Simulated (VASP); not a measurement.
Set up this calculation in VASP 6.6.1, as the native input.

| Item | Value |
| --- | --- |
| Task | single point |
| Functional | PBE |
| Potentials or basis | VASP PAW PBE potentials, release 64 (La, O, C) |
| Cutoff | 520 eV |
| k mesh | 1 × 1 × 1, shifted |
| Occupations | fermi-dirac, width 0.01 eV |
| Spin | no spin polarisation |
| Dipole correction | no |
| Further INCAR settings | LREAL = Auto; ALGO = Normal; EDIFF = 1e-07; NBANDS = 188 |

The structure of La16CO24 (a cell with a defect) lies in POSCAR:

```
La16CO24
1.0
    7.8811453700     -0.0000000600      0.0000000000
   -3.9405726400      6.8252721300      0.0000000000
    0.0000000000      0.0000000000     12.3757188400
La O C
16 24 1
Direct
    0.3416916220      0.1528182321      0.3980240715
    0.1486004479      0.3464587146      0.1019643397
    0.3317574654      0.1656426291      0.8750772493
    0.1608184687      0.3360104866      0.6250621156
    0.3348852474      0.6620251814      0.3706875584
    0.1554204829      0.8487874035      0.1274091647
    0.3297806692      0.6723409605      0.8741925330
    0.1603467188      0.8290385939      0.6229274517
    0.8444571106      0.1602980848      0.3727066734
    0.6575873553      0.3393561451      0.1293274371
    0.8245398796      0.1648571702      0.8772174886
    0.6676093901      0.3341312986      0.6259057837
    0.8155545237      0.6518420019      0.3749951869
    0.6475310711      0.8203958659      0.1250669169
    0.8302355185      0.6668723185      0.8776791991
    0.6621388955      0.8344588950      0.6224141886
    0.3144075321      0.1807337488      0.1958844598
    0.1760559714      0.3188919019      0.3043202620
   -0.0020317982     -0.0047266980     -0.0030399042
    0.3333550682      0.1634850595      0.6699048441
    0.1589415574      0.3379563431      0.8303600084
   -0.0087039452      0.0026318364      0.5031302893
    0.3166864128      0.6837888556      0.1676364845
    0.1560560038      0.8268427840      0.3328941982
   -0.0182760306      0.5081954145      0.0002878217
    0.3309912681      0.6664252990      0.6807889795
    0.1605171776      0.8350363035      0.8185899446
    0.0149992959      0.4847251418      0.5009963526
    0.8225405276      0.1606782892      0.1672230944
    0.6791416831      0.3210666182      0.3322938290
    0.4809011529      0.0199036795     -0.0010049517
    0.8303122309      0.1647941691      0.6815855393
    0.6620826994      0.3355961486      0.8193026305
    0.5032565376     -0.0135112517      0.5000785070
    0.8306558507      0.6668613299      0.1806019536
    0.6623425437      0.8354021541      0.3195533974
    0.5001370718      0.5008754178     -0.0026901872
    0.8314265900      0.6638539773      0.6740779350
    0.6593004370      0.8359111448      0.8260096348
    0.4966655385      0.5050688037      0.5027922079
    0.3618617104      0.3665245831      0.2500523840
```

These files were run (other wordings do the same):

INCAR

```
SYSTEM = La16CO24
ALGO = Normal ; EDIFF = 1E-7
ENCUT = 520 ; GGA = PE
ISIF = 2 ; ISMEAR = -1
LASPH = .True. ; LCHARG = .False.
LREAL = Auto ; LWAVE = .False.
NBANDS = 188 ; NELM = 80
PREC = Accurate ; SIGMA = 0.01
```

KPOINTS

```
Automatic mesh
0
Gamma
  1 1 1
  0.25 0.25 0.25
```

Potentials or basis: VASP PAW PBE potentials, release 64 (La, O, C).

Launch:

```console
$ cat potpaw_PBE.64/La/POTCAR potpaw_PBE.64/O/POTCAR potpaw_PBE.64/C/POTCAR > POTCAR
$ mpirun -np 1 vasp_std > vasp.out
```

Results of the run:

* Pressure: 0.5 GPa
* Largest force: 0.197 eV/Å
* Band gap on the k mesh: 1.75 eV

Caveat: spin-orbit coupling is left out, which moves the levels of the heavy elements.

It took 63 min on 1 thread of Intel(R) Xeon(R) Platinum 8259CL CPU @ 2.50GHz (Skylake/Cascade Lake), on a shared host, peak memory 1 GiB.
